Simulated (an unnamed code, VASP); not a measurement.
SnSe: VASP beside the unnamed code

INCAR

```
SYSTEM = SnSe
PREC = Accurate
ENCUT = 520
EDIFF = 1E-7
ISMEAR = 0
SIGMA = 0.03
LREAL = .False.
LASPH = .True.
NELM = 80
ALGO = Normal
ISIF = 2
LWAVE = .False.
LCHARG = .False.
GGA = PE
IVDW = 12
NBANDS = 28
```

File KPOINTS:

```
Automatic mesh
0
Gamma
  8 8 6
  0 0 0
```

Contents of POSCAR:

```
SnSe
1.0
    4.1343133752      0.0000000000      0.0000000000
    0.0000000000      4.1343133752      0.0000000000
    0.0000000000      0.0000000000      6.2271028057
Sn Se
2 2
Direct
    0.5000000000      0.0000000000      0.1901332628
    0.0000000000      0.5000000000      0.8098667372
    0.5000000000      0.0000000000      0.7499352227
    0.0000000000      0.5000000000      0.2500647773
```

Input for the unnamed code:

```yaml
crystal:
  lattice:
    - [4.1343133752, 0.0, 0.0]
    - [0.0, 4.1343133752, 0.0]
    - [0.0, 0.0, 6.2271028057]
  atoms:
    - { symbol: Sn, position: [0.5, 0.0, 0.1901332628] }
    - { symbol: Sn, position: [0.0, 0.5, 0.8098667372] }
    - { symbol: Se, position: [0.5, 0.0, 0.7499352227] }
    - { symbol: Se, position: [0.0, 0.5, 0.2500647773] }
basis:
  ecutwfc: 420
kpoints:
  mp_grid: { grid: [8, 8, 6] }
hamiltonian:
  xc: pbe
  dispersion: d3bj
scf:
  occupations: { method: gaussian, width: 0.03 }
output:
  forces: true
  stress: true
  eigenvalues: true
```

Alike in both runs: task single point; functional PBE; dispersion D3(BJ); k mesh 8 × 8 × 6; occupations gaussian, width 0.03 eV; no spin polarisation.

```csv
,VASP,unnamed code
version,VASP 6.6.1,unnamed code
potentials or method,"VASP PAW PBE potentials, release 64 (Sn_d, Se)","scalar-relativistic, plane waves, PAW"
plane-wave cutoff (eV),520,420
valence electrons in the cell,40,60
```

|  | VASP | unnamed code | unnamed code less VASP |
| --- | --- | --- | --- |
| gap on the k mesh at the Fermi level (eV) | 0.30 | 0.31 | +0.008 |
| least direct gap on the mesh (eV) | 0.30 | 0.31 | +0.008 |
| pressure (GPa) | 3.0 | 3.0 | -0.03 |
| traceless stress, the component that is largest in VASP (GPa) | -2.28 | -2.32 | -0.032 |
| rms of the force components (eV/Å) | 0.330 | 0.324 | -0.0058 |

Atom by atom the forces differ by 0.008 eV/Å (rms over components). VASP's potentials hold 40 valence electrons a cell and the unnamed code's 60, so a difference there can come from the potentials and not from the codes.

Cost of the runs:

|  | VASP | unnamed code |
| --- | --- | --- |
| wall time | not given | 15 s |
| run on | 1 core | 1 thread |
| processor | Intel Xeon Platinum 8259CL (Skylake/Cascade Lake) | Arm Neoverse V1 |
| launch command | `mpirun -np 1 vasp_std > vasp.out` | `dft run input.yaml --threads 1 --pin off --max-ram 2048MiB --backend cpu --events-out ev --progress --plain --runs-dir out` |

Each time is that of a single run on a host shared with other jobs, which can slow it. A time includes anything else that the run computed. The unnamed code was a development build.
